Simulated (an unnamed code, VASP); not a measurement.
**One calculation of CuO, two programs**

INCAR

```
SYSTEM = CuO
ALGO = Fast ; EDIFF = 1E-6
ENCUT = 520 ; GGA = PE
ISIF = 2 ; ISMEAR = -1
LASPH = .TRUE. ; LCHARG = .FALSE.
LDAU = .TRUE. ; LDAUJ = 0 0
LDAUL = 2 -1 ; LDAUPRINT = 1
LDAUTYPE = 2 ; LDAUU = 5.3 0
LMAXMIX = 4 ; LREAL = .FALSE.
LWAVE = .FALSE. ; NBANDS = 34
NELM = 150 ; PREC = Accurate
SIGMA = 0.05
```

File KPOINTS:

```
k-points
0
G
  7 7 7
  0 0 0
```

The input POSCAR:

```
CuO
1.0
    4.1609370000      0.0000000000      0.0000000000
    0.0000000000      4.1609370000      0.0000000000
    0.0000000000      0.0000000000      3.8876430000
Cu O
3 3
Direct
    0.5000000000      0.0000000000      0.5000000000
    0.0000000000      0.5000000000      0.5000000000
    0.0000000000      0.0000000000      0.0000000000
    0.0000000000      0.0000000000      0.5000000000
    0.5000000000      0.0000000000      0.0000000000
    0.0000000000      0.5000000000      0.0000000000
```

input.yaml

```yaml
crystal:
  lattice:
    - [4.160937, 0.0, 0.0]
    - [0.0, 4.160937, 0.0]
    - [0.0, 0.0, 3.887643]
  atoms:
    - { symbol: Cu, position: [0.5, 0.0, 0.5] }
    - { symbol: Cu, position: [0.0, 0.5, 0.5] }
    - { symbol: Cu, position: [0.0, 0.0, 0.0] }
    - { symbol: O, position: [0.0, 0.0, 0.5] }
    - { symbol: O, position: [0.5, 0.0, 0.0] }
    - { symbol: O, position: [0.0, 0.5, 0.0] }
hamiltonian:
  xc: pbe
  pseudopotentials: { kind: paw }
  hubbard: { sites: [{ species: Cu, l: d, u_eff: 5.3 }] }
kpoints:
  mp_grid: { grid: [7, 7, 7] }
  band_path:
    path:
      - [[0.0, 0.0, 0.0], [0.0, 0.5, 0.0], [0.5, 0.5, 0.0], [0.0, 0.0, 0.0], [0.0, 0.0, 0.5], [0.0, 0.5, 0.5], [0.5, 0.5, 0.5], [0.0, 0.0, 0.5]]
      - [[0.0, 0.5, 0.0], [0.0, 0.5, 0.5]]
      - [[0.5, 0.5, 0.0], [0.5, 0.5, 0.5]]
    npoints: 14
scf:
  occupations: { method: fermi_dirac, width: 0.05 }
  n_extra_bands: 15
output:
  forces: true
  stress: true
  eigenvalues: true
  fatbands: false
  write_density: true
  write_potential: true
  elf: true
  volumetric_format: npy
```

Alike in both runs: functional PBE; k mesh 7 × 7 × 7; occupations fermi-dirac, width 0.05 eV; no spin polarisation; Hubbard terms Cu d U = 5.3 eV.

|  | VASP | unnamed code |
| --- | --- | --- |
| version | VASP 6.6.1 | unnamed code |
| potentials or method | VASP PAW PBE potentials, release 64 (Cu, O) | unnamed-code PAW |
| plane-wave cutoff (eV) | 520 | 420 |
| valence electrons in the cell | 51 | 75 |
| task | single point | band structure |

|  | VASP | unnamed code | unnamed code less VASP |
| --- | --- | --- | --- |
| gap on the k mesh at the Fermi level (eV) | none | none | - |
| pressure (GPa) | -0.9 | 4.9 | +5.70 |
| traceless stress, the component that is largest in VASP (GPa) | -1.56 | 2.23 | +3.787 |

The programs project onto different local orbitals, so the same U acts differently, and such runs can settle in different states. A gap of «none» marks a metal or a gap that the smearing closes. VASP's potentials hold 51 valence electrons a cell and the unnamed code's 75, so a difference there can come from the potentials and not from the codes.

How long it took:

- unnamed code: 16 s of wall time on 2 threads of an AMD EPYC 7R13 (Zen 3), started by `dft run input.yaml --threads 2 --pin off --max-ram 5632MiB --backend cpu --events-out ev --progress --plain --runs-dir out`.

Each time is that of a single run on a shared host, so it is rough. A run may also have computed things that aren't shown. The unnamed code was a development build. These times show the scale of the cost.
